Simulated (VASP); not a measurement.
# MoS2 in VASP: single point with PBEsol

Aim: the single point of MoS2 with PBEsol.

Everything below comes from runs of VASP 6.6.1. Logs are shortened: lines on timing, memory, paths and dates and some standing lists are left out, and cuts for length are marked.

**1. The cell of the first run**

The cell holds a slab with vacuum, 3 atoms: a = 3.192 Å, b = 3.192 Å, c = 26.300 Å, α = 90.00°, β = 90.00°, γ = 120.00°.

**2. Single point, PBEsol**

Input file INCAR:

```
SYSTEM = MoS2
ALGO = Normal ; DIPOL = 0.5 0.5 0.354
EDIFF = 1E-6 ; ENCUT = 400
GGA = PS ; GGA_COMPAT = .FALSE.
IDIPOL = 3 ; ISIF = 2
ISMEAR = 0 ; LASPH = .TRUE.
LCHARG = .TRUE. ; LDIPOL = .TRUE.
LELF = .TRUE. ; LREAL = .FALSE.
LVACPOTAV = .TRUE. ; LVHAR = .TRUE.
LWAVE = .FALSE. ; NBANDS = 20
NELM = 120 ; NELMDL = -8
PREC = Accurate ; SIGMA = 0.04
```

Input file KPOINTS:

```
k-points
0
G
  12 12 1
  0 0 0
```

Input file POSCAR:

```
MoS2
1.0
    3.1915199935      0.0000000000      0.0000000000
   -1.5957599968      2.7639373910      0.0000000000
    0.0000000000      0.0000000000     26.3000000000
S Mo
2 1
Direct
    0.6666666667      0.3333333333      0.2951309862
    0.6666666667      0.3333333333      0.4123276389
    0.3333333333      0.6666666667      0.3537346233
```

Potentials or basis: VASP PAW PBE potentials, release 64 (S, Mo_sv).

Run with:

```bash
cat potpaw_PBE.64/S/POTCAR potpaw_PBE.64/Mo_sv/POTCAR > POTCAR
mpirun -np 1 vasp_std > vasp.out
```

OUTCAR:

```text
SYSTEM = MoS2
   EDIFF = 1E-6
   ENCUT = 400
   GGA = PS
   ISIF = 2
   ISMEAR = 0
   LASPH = .TRUE.
   LREAL = .FALSE.
   NELM = 120
   NELMDL = -8
   PREC = Accurate

 ion  position               nearest neighbor table
   1  0.667  0.333  0.295-   3 2.40   3 2.40   3 2.40
   2  0.667  0.333  0.412-   3 2.40   3 2.40   3 2.40
   3  0.333  0.667  0.354-   2 2.40   2 2.40   2 2.40   1 2.40   1 2.40   1 2.40

  LATTYP: Found a hexagonal cell.
 ALAT       =     3.1915199935
 C/A-ratio  =     8.2405875738

  Lattice vectors:

 A1 = (   3.1915199935,   0.0000000000,   0.0000000000)
 A2 = (  -1.5957599968,   2.7639373910,   0.0000000000)
 A3 = (   0.0000000000,   0.0000000000,  26.3000000000)

Analysis of symmetry for initial positions (statically):
=====================================================================
 Subroutine PRICEL returns:
 Original cell was already a primitive cell.

 Routine SETGRP: Setting up the symmetry group for a
 hexagonal supercell.

 Subroutine GETGRP returns: Found  6 space group operations
 (whereof  6 operations were pure point group operations)
 out of a pool of 24 trial point group operations.

The static configuration has the point symmetry C_3v.

Analysis of symmetry for dynamics (positions and initial velocities):
=====================================================================
 Subroutine PRICEL returns:
 Original cell was already a primitive cell.

 Routine SETGRP: Setting up the symmetry group for a
 hexagonal supercell.

 Subroutine GETGRP returns: Found  6 space group operations
 (whereof  6 operations were pure point group operations)
 out of a pool of 24 trial point group operations.

The dynamic configuration has the point symmetry C_3v.

 Subroutine INISYM returns: Found  6 space group operations
 (whereof  6 operations are pure point group operations),
 and found     1 'primitive' translations

----------------------------------------------------------------------------------------

                                     Primitive cell

  volume of cell :     231.9965

  direct lattice vectors                    reciprocal lattice vectors
[... 80 lines left out ...]
   LASPH  =      T    aspherical Exc in radial PAW
   ENCUT  =  400.0 eV  29.40 Ry    5.42 a.u.   5.20  5.20 42.89*2*pi/ulx,y,z
   NELM   =    120;   NELMIN=  2; NELMDL= -8     # of ELM steps
   EDIFF  = 0.1E-05   stopping-criterion for ELM
   LREAL  =      F    real-space projection
   EDIFFG = 0.1E-04   stopping-criterion for IOM
   NSW    =      0    number of steps for IOM
   IBRION =     -1    ionic relax: 0-MD 1-quasi-New 2-CG
   NFREE  =      0    steps in history (QN), initial steepest desc. (CG)
   ISIF   =      2    stress and relaxation
   ISYM   =      2    0-nonsym 1-usesym 2-fastsym
   POTIM  = 0.5000    time-step for ionic-motion
   TEBEG  =    0.0;   TEEND  =   0.0 temperature during run
   PSTRESS=    0.0 pullay stress
   NELECT =      26.0000    total number of electrons
   NUPDOWN=      -1.0000    fix difference up-down
   EMIN   =  10.00;   EMAX   =-10.00  energy-range for DOS
   EFERMI =   0.00;   METHOD = LEGACY
   ISMEAR =     0;   SIGMA  =   0.04  broadening in eV -4-tet -1-fermi 0-gaus
   EFERMI_NEDOS =   21; number of points for ismear=-14 and -15
   IALGO  =     38    algorithm
   IMIX   =      4    mixing-type and parameters
     AMIX     =   0.40;   BMIX     =  1.00
     AMIX_MAG =   1.60;   BMIX_MAG =  1.00
  volume/ion in A,a.u.               =      77.33       521.86
  Fermi-wavevector in a.u.,A,eV,Ry     =   0.789294  1.491549  8.476225  0.622985
  Thomas-Fermi vector in A             =   1.894407
   LORBIT       =      0    0 simple, 1 ext, 2 COOP (PROOUT), +10 PAW based schemes
   GGA     = PS    functional components
   LHFCALC =     F    Hartree Fock is set to
   AEXX    =    0.0000 exact exchange contribution
   IVDW    =     0    specifies the selected vdW correction
   LEPSILON=     F    determine dielectric tensor
   LRPA    =     F    only Hartree local field effects (RPA)
 non-spin polarized calculation
 Gauss-broadening in eV      SIGMA  =   0.04
  energy-cutoff  :      400.00
  volume of cell :      232.00
 maximum number of plane-waves:      4247
 NGX is ok and might be reduce to    24
   NGX = 11   NGY = 11   NGZ = 85

 dipolmoment           0.000000      0.000000     -0.000000 electrons x Angstroem

 number of electron      26.0000004 magnetization

 dipolmoment           0.000000      0.000000      0.000012 electrons x Angstroem

 Free energy of the ion-electron system (eV)
  ---------------------------------------------------
  ext. energy  EPLUGINS =         0.00000000
  ---------------------------------------------------
  free energy    TOTEN  =       -23.39991109 eV

  energy without entropy =      -23.39991109  energy(sigma->0) =      -23.39991109

 E-fermi :  -2.7305     XC(G=0):  -2.9120

 val. band max:       -2.9452559524   @ k =   0.0000   0.0000   0.0000
 cond. band min:      -1.4579170708   @ k =   0.3333   0.3333   0.0000
 fundamental gap:      1.4873388815
 Fermi energy:        -2.7304544797

 k-point     1 :       0.0000    0.0000    0.0000
  band No.  band energies     occupation
      1     -63.7926      2.00000
      2     -37.9723      2.00000
      3     -37.7720      2.00000
      4     -37.7720      2.00000
      5     -17.1372      2.00000
      6     -15.7495      2.00000
[... 426 lines left out ...]
     19       4.6202      0.00000
     20       6.5893      0.00000

------------------------ aborting loop because EDIFF is reached ----------------------------------------

  FORCE on cell =-STRESS in cart. coord.  units (eV):
  Direction    XX          YY          ZZ          XY          YZ          ZX
  --------------------------------------------------------------------------------------
  -------------------------------------------------------------------------------------
  Total       -1.5479075     -1.5479075     -0.0985909      0.0000000      0.0000000     -0.0000000
  in kB      -10.6899106    -10.6899106     -0.6808724      0.0000000      0.0000000     -0.0000000
  external PRESSURE =      -7.3535645 kB  Pullay stress =       0.0000000 kB

 VOLUME and BASIS-vectors are now :
 -----------------------------------------------------------------------------
  energy-cutoff  :      400.00
  volume of cell :      232.00
      direct lattice vectors                 reciprocal lattice vectors
     3.191519994  0.000000000  0.000000000     0.313330326  0.180901348  0.000000000
    -1.595759997  2.763937391  0.000000000     0.000000000  0.361802696  0.000000000
     0.000000000  0.000000000 26.300000000     0.000000000  0.000000000  0.038022814

 POSITION                                       TOTAL-FORCE (eV/Angst)
 -----------------------------------------------------------------------------------
      1.59576      0.92131      7.76194        -0.000000      0.000000     -0.002382
      1.59576      0.92131     10.84422         0.000000      0.000000      0.006380
     -0.00000      1.84262      9.30322        -0.000000     -0.000000     -0.003998
 -----------------------------------------------------------------------------------
    total drift:                                0.000000     -0.000000      0.001148

  FREE ENERGIE OF THE ION-ELECTRON SYSTEM (eV)
  ---------------------------------------------------
  free  energy   TOTEN  =       -23.3999110945 eV

  energy  without entropy=      -23.3999110945  energy(sigma->0) =      -23.39991109

 vacuum level on the upper side and lower side of the slab         2.942         2.942
```

OSZICAR:

```text
N       E                     dE             d eps       ncg     rms          rms(c)
DAV:   1     0.126817730755E+03    0.12682E+03   -0.12059E+04  1056   0.812E+02
DAV:   2    -0.140645407348E+02   -0.14088E+03   -0.13711E+03  1068   0.196E+02
DAV:   3    -0.247784229533E+02   -0.10714E+02   -0.10653E+02  1032   0.490E+01
[... 18 lines left out ...]
DAV:  22    -0.233998948061E+02   -0.16843E-04   -0.36184E-07   736   0.245E-03    0.150E-03
DAV:  23    -0.233999036358E+02   -0.88297E-05   -0.20451E-07   688   0.145E-03    0.720E-04
DAV:  24    -0.233999090706E+02   -0.54349E-05   -0.16142E-07   716   0.966E-04    0.260E-04
DAV:  25    -0.233999106037E+02   -0.15331E-05   -0.31078E-08   588   0.537E-04    0.327E-04
DAV:  26    -0.233999110945E+02   -0.49078E-06   -0.80307E-09   516   0.310E-04
   1 F= -.23399911E+02 E0= -.23399911E+02  d E =-.469077E-16
```

It took 2.3 min on 1 thread of Intel Xeon 8481C, shared host; peak memory 0.3 GiB.

What came out:

* Free energy: -23.3999 eV
* Largest force: 0.006 eV/Å
* Band gap on the k mesh: 1.49 eV (least direct gap 1.62 eV)

Forces on the atoms (eV/Å):
```
S    0.000  0.000 -0.002
S    0.000  0.000  0.006
Mo   0.000  0.000 -0.004
```

Levels at points of the mesh, in eV from the valence-band top:
```tsv
k point	band 11	band 12	band 13	band 14	band 15	band 16
(0.00, 0.00, 0.00)	-1.68	-1.68	0.00	2.67	2.67	2.99
(0.50, 0.00, 0.00)	-1.89	-1.13	-0.73	2.11	2.65	3.81
```

Caveat: the PAW data sets were made with another functional, which shifts forces and pressure a little.
